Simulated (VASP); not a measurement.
# HfO3 (ReO3 type) (Pm-3m) in VASP: single point with PBE

Aim: the single point of HfO3 (ReO3 type) with PBE.

All numbers are computed with VASP 6.6.1; they aren't measurements. Logs are shortened: lines on timing, memory, paths and dates and some standing lists are left out, and cuts for length are marked.

### 1 The cell of the first run

The structure is cubic, space group Pm-3m (No. 221). The conventional cell has a = 4.110 Å, b = 4.110 Å, c = 4.110 Å, α = 90.00°, β = 90.00°, γ = 90.00°. Within 2.7 Å of Hf (site symmetry m-3m) lie 6 O at 2.05 Å. O (site symmetry 4/mmm) has 2 Hf at 2.05 Å within 2.7 Å.

### 2 Single point, PBE

The input, INCAR:

```
PREC     = Accurate       # precision mode
ENCUT    = 520            # plane-wave cutoff, eV
EDIFF    = 1E-6           # SCF threshold, eV
ISMEAR   = -1             # smearing method
SIGMA    = 0.06122561905347299 # smearing width, eV
LREAL    = False          # projectors in reciprocal space
LASPH    = True           # aspherical terms in the spheres
NELM     = 80             # most SCF steps
ALGO     = Normal         # electronic algorithm
ISIF     = 2              # what is computed and relaxed
LWAVE    = False          # write WAVECAR
LCHARG   = False          # write CHGCAR
GGA      = PE             # functional
NBANDS   = 22             # bands
```

The input, KPOINTS:

```
Automatic mesh
0
Gamma
  26 26 26
```

The input, POSCAR:

```
HfO3
1.0
    4.1095814485      0.0000000000      0.0000000000
    0.0000000000      4.1095814485      0.0000000000
    0.0000000000      0.0000000000      4.1095814485
Hf O
1 3
Direct
    0.0000000000      0.0000000000      0.0000000000
    0.5000000000      0.0000000000      0.0000000000
    0.0000000000      0.5000000000      0.0000000000
    0.0000000000      0.0000000000      0.5000000000
```

Potentials or basis: VASP PAW PBE potentials, release 64 (Hf_pv, O).

Launch:

```
$ cat potpaw_PBE.64/Hf_pv/POTCAR potpaw_PBE.64/O/POTCAR > POTCAR
$ mpirun -np 1 vasp_std > vasp.out
```

OUTCAR:

```text
PREC = Accurate
   ENCUT = 520
   EDIFF = 1E-6
   ISMEAR = -1
   LREAL = False
   LASPH = True
   NELM = 80
   ISIF = 2
   GGA = PE

 ion  position               nearest neighbor table
   1  0.000  0.000  0.000-   2 2.05   3 2.05   4 2.05   4 2.05   3 2.05   2 2.05
   2  0.500  0.000  0.000-   1 2.05   1 2.05
   3  0.000  0.500  0.000-   1 2.05   1 2.05
   4  0.000  0.000  0.500-   1 2.05   1 2.05

  LATTYP: Found a simple cubic cell.
 ALAT       =     4.1095814485

  Lattice vectors:

 A1 = (   4.1095814485,   0.0000000000,   0.0000000000)
 A2 = (   0.0000000000,   4.1095814485,   0.0000000000)
 A3 = (   0.0000000000,   0.0000000000,   4.1095814485)

Analysis of symmetry for initial positions (statically):
=====================================================================
 Subroutine PRICEL returns:
 Original cell was already a primitive cell.

 Routine SETGRP: Setting up the symmetry group for a
 simple cubic supercell.

 Subroutine GETGRP returns: Found 48 space group operations
 (whereof 48 operations were pure point group operations)
 out of a pool of 48 trial point group operations.

The static configuration has the point symmetry O_h .

Analysis of symmetry for dynamics (positions and initial velocities):
=====================================================================
 Subroutine PRICEL returns:
 Original cell was already a primitive cell.

 Routine SETGRP: Setting up the symmetry group for a
 simple cubic supercell.

 Subroutine GETGRP returns: Found 48 space group operations
 (whereof 48 operations were pure point group operations)
 out of a pool of 48 trial point group operations.

The dynamic configuration has the point symmetry O_h .

 Subroutine INISYM returns: Found 48 space group operations
 (whereof 48 operations are pure point group operations),
 and found     1 'primitive' translations

----------------------------------------------------------------------------------------

                                     Primitive cell

  volume of cell :      69.4053

  direct lattice vectors                    reciprocal lattice vectors
[... 80 lines left out ...]
   NGXF,Y,Z  is equivalent  to a cutoff of  25.89, 25.89, 25.89 a.u.
 SYSTEM =  unknown system
   PREC   = accura    normal or accurate (medium, high low for compatibility)
   ISTART =      0    job   : 0-new  1-cont  2-samecut
   ICHARG =      2    charge: 1-file 2-atom 10-const
   ISPIN  =      1    spin polarized calculation?
   LNONCOLLINEAR =      F non collinear calculations
   LSORBIT =      F    spin-orbit coupling
   LASPH  =      T    aspherical Exc in radial PAW
   ENCUT  =  520.0 eV  38.22 Ry    6.18 a.u.   7.64  7.64  7.64*2*pi/ulx,y,z
   NELM   =     80;   NELMIN=  2; NELMDL= -5     # of ELM steps
   EDIFF  = 0.1E-05   stopping-criterion for ELM
   LREAL  =      F    real-space projection
   EDIFFG = 0.1E-04   stopping-criterion for IOM
   NSW    =      0    number of steps for IOM
   IBRION =     -1    ionic relax: 0-MD 1-quasi-New 2-CG
   NFREE  =      0    steps in history (QN), initial steepest desc. (CG)
   ISIF   =      2    stress and relaxation
   ISYM   =      2    0-nonsym 1-usesym 2-fastsym
   POTIM  = 0.5000    time-step for ionic-motion
   TEBEG  =    0.0;   TEEND  =   0.0 temperature during run
   PSTRESS=    0.0 pullay stress
   NELECT =      28.0000    total number of electrons
   NUPDOWN=      -1.0000    fix difference up-down
   EMIN   =  10.00;   EMAX   =-10.00  energy-range for DOS
   EFERMI =   0.00;   METHOD = LEGACY
   ISMEAR =    -1;   SIGMA  =   0.06  broadening in eV -4-tet -1-fermi 0-gaus
   EFERMI_NEDOS =   21; number of points for ismear=-14 and -15
   IALGO  =     38    algorithm
   IMIX   =      4    mixing-type and parameters
     AMIX     =   0.40;   BMIX     =  1.00
     AMIX_MAG =   1.60;   BMIX_MAG =  1.00
  volume/ion in A,a.u.               =      17.35       117.09
  Fermi-wavevector in a.u.,A,eV,Ry     =   1.209660  2.285926 19.909090  1.463277
  Thomas-Fermi vector in A             =   2.345230
   LORBIT       =      0    0 simple, 1 ext, 2 COOP (PROOUT), +10 PAW based schemes
   GGA     = PE    functional components
   LHFCALC =     F    Hartree Fock is set to
   AEXX    =    0.0000 exact exchange contribution
   IVDW    =     0    specifies the selected vdW correction
   LEPSILON=     F    determine dielectric tensor
   LRPA    =     F    only Hartree local field effects (RPA)
 non-spin polarized calculation
  energy-cutoff  :      520.00
  volume of cell :       69.41
 maximum number of plane-waves:      1888
 NGX is ok and might be reduce to    32
   NGX = 15   NGY = 15   NGZ = 15

 number of electron      28.0000022 magnetization

 Free energy of the ion-electron system (eV)
  ---------------------------------------------------
  ext. energy  EPLUGINS =         0.00000000
  ---------------------------------------------------
  free energy    TOTEN  =       -32.60987832 eV

  energy without entropy =      -32.54114070  energy(sigma->0) =      -32.57550951

 E-fermi :  -1.9954     XC(G=0):  -8.4996

 val. band max:       -1.9974664828   @ k =   0.3846   0.2692   0.2308
 cond. band min:      -1.9942640931   @ k =   0.3462   0.1923   0.1538
 fundamental gap:      0.0032023898
 Fermi energy:        -1.9953862419

 k-point     1 :       0.0000    0.0000    0.0000
  band No.  band energies     occupation
      1     -30.0160      2.00000
      2     -30.0160      2.00000
      3     -30.0160      2.00000
      4     -18.4802      2.00000
      5     -17.9258      2.00000
      6     -17.9258      2.00000
[... 589 lines left out ...]
     21       8.3955      0.00000
     22      10.6761      0.00000

 [... further k-points ...]
[... 5 lines left out ...]
  --------------------------------------------------------------------------------------
  -------------------------------------------------------------------------------------
  Total        0.4931300      0.4931300      0.4931300     -0.0000000      0.0000000     -0.0000000
  in kB       11.3835907     11.3835907     11.3835907     -0.0000000      0.0000000     -0.0000000
  external PRESSURE =      11.3835907 kB  Pullay stress =       0.0000000 kB

 VOLUME and BASIS-vectors are now :
 -----------------------------------------------------------------------------
  energy-cutoff  :      520.00
  volume of cell :       69.41
      direct lattice vectors                 reciprocal lattice vectors
     4.109581449  0.000000000  0.000000000     0.243333783  0.000000000  0.000000000
     0.000000000  4.109581449  0.000000000     0.000000000  0.243333783  0.000000000
     0.000000000  0.000000000  4.109581449     0.000000000  0.000000000  0.243333783

 POSITION                                       TOTAL-FORCE (eV/Angst)
 -----------------------------------------------------------------------------------
      0.00000      0.00000      0.00000         0.000000      0.000000      0.000000
      2.05479      0.00000      0.00000         0.000000      0.000000      0.000000
      0.00000      2.05479      0.00000         0.000000      0.000000      0.000000
      0.00000      0.00000      2.05479         0.000000      0.000000      0.000000
 -----------------------------------------------------------------------------------
    total drift:                                0.000000      0.000000     -0.000000

  FREE ENERGIE OF THE ION-ELECTRON SYSTEM (eV)
  ---------------------------------------------------
  free  energy   TOTEN  =       -32.6098783197 eV

  energy  without entropy=      -32.5411406989  energy(sigma->0) =      -32.57550951
```

stdout:

```text
POSCAR found type information on POSCAR HfO
 POSCAR found :  2 types and       4 ions
 scaLAPACK will be used
 LDA part: xc-table for (Slater+PW92), standard interpolation
 POSCAR, INCAR and KPOINTS ok, starting setup
 FFT: planning ... GRIDC
 FFT: planning ... GRID_SOFT
 FFT: planning ... GRID
 WAVECAR not read
 entering main loop
```

It took 7.6 min on 1 thread of Intel Xeon 8259CL, shared host; peak memory 0.76 GiB.

What came out:

```
Free energy            : -32.6099 eV
Pressure               : 1.1 GPa
Band gap on the k mesh : zero (bands 14 and 15 overlap by 0.70 eV)
```

Levels at points of the mesh, in eV from the Fermi level:
| k point | band 12 | band 13 | band 14 | band 15 | band 16 | band 17 |
| --- | --- | --- | --- | --- | --- | --- |
| (0.00, 0.00, 0.00) | -0.29 | -0.01 | -0.01 | -0.01 | 5.49 | 5.49 |
| (0.50, 0.00, 0.00) | -1.03 | -0.47 | -0.08 | -0.08 | 5.57 | 7.42 |
| (0.50, 0.50, 0.00) | -0.77 | -0.77 | -0.59 | 0.49 | 7.50 | 7.50 |
| (0.50, 0.50, 0.50) | -2.72 | 0.50 | 0.50 | 0.50 | 8.91 | 8.91 |

Caveat: spin-orbit coupling is left out, which moves the levels of the heavy elements.
